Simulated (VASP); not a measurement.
Wanted: the native input for a VASP 6.6.1 run.

```yaml
Task: single point
Functional: PBE
Potentials_or_basis: VASP PAW PBE potentials, release 64 (F, Ca_sv, Pb_d)
Cutoff: 520 eV
k_mesh: 3 × 3 × 3
Occupations: gaussian, width 0.1 eV
Spin: no spin polarisation
Dipole_correction: no
Further_INCAR_settings: ALGO = Normal; EDIFF = 1e-06; NBANDS = 43
```

The structure of CaPbF6 lies in POSCAR:

```
CaPbF6
1.0
    4.5164770000      0.2077620000     -0.9901200000
    1.0385480000      5.8510720000     -0.7425400000
    0.3994550000      1.3198930000      6.3417120000
F Ca Pb
6 1 1
Direct
    0.4152736025      0.2266944887      0.9837609190
    1.0149204005      0.9388512657     -0.1703639954
    0.2931353270      0.0639912738      0.4366975716
    0.8959382272      0.7301424190      0.4473887034
    0.6698200000      0.3544083808      0.2767026597
    0.2042503480      0.5543227777      0.3756623117
    0.4233951683      0.9408414226      0.8062522256
    0.0647551619      0.3528419586      0.1514726069
```

These files were run (other wordings do the same):

INCAR

```
SYSTEM = CaPbF6
ALGO = Normal
EDIFF = 1E-6
ENCUT = 520
GGA = PE
GGA_COMPAT = .FALSE.
ISIF = 2
ISMEAR = 0
LASPH = .TRUE.
LCHARG = .FALSE.
LREAL = .FALSE.
LWAVE = .FALSE.
NBANDS = 43
NELM = 120
PREC = Accurate
SIGMA = 0.1
```

KPOINTS

```
k-points
0
G
  3 3 3
  0 0 0
```

Potentials or basis: VASP PAW PBE potentials, release 64 (F, Ca_sv, Pb_d).

Run with:

```console
$ cat potpaw_PBE.64/F/POTCAR potpaw_PBE.64/Ca_sv/POTCAR potpaw_PBE.64/Pb_d/POTCAR > POTCAR
$ mpirun -np 1 vasp_std > vasp.out
```

Results of the run:

* Pressure: 3.4 GPa
* Largest force: 3.317 eV/Å
* Band gap on the k mesh: 0.31 eV

Caveat: the k points lie up to 0.47 Å⁻¹ apart; spin-orbit coupling is left out, which moves the levels of the heavy elements.

It took 110 s on 1 thread of Intel(R) Xeon(R) Processor (Emerald Rapids) (shared host), peak memory 0.33 GiB.
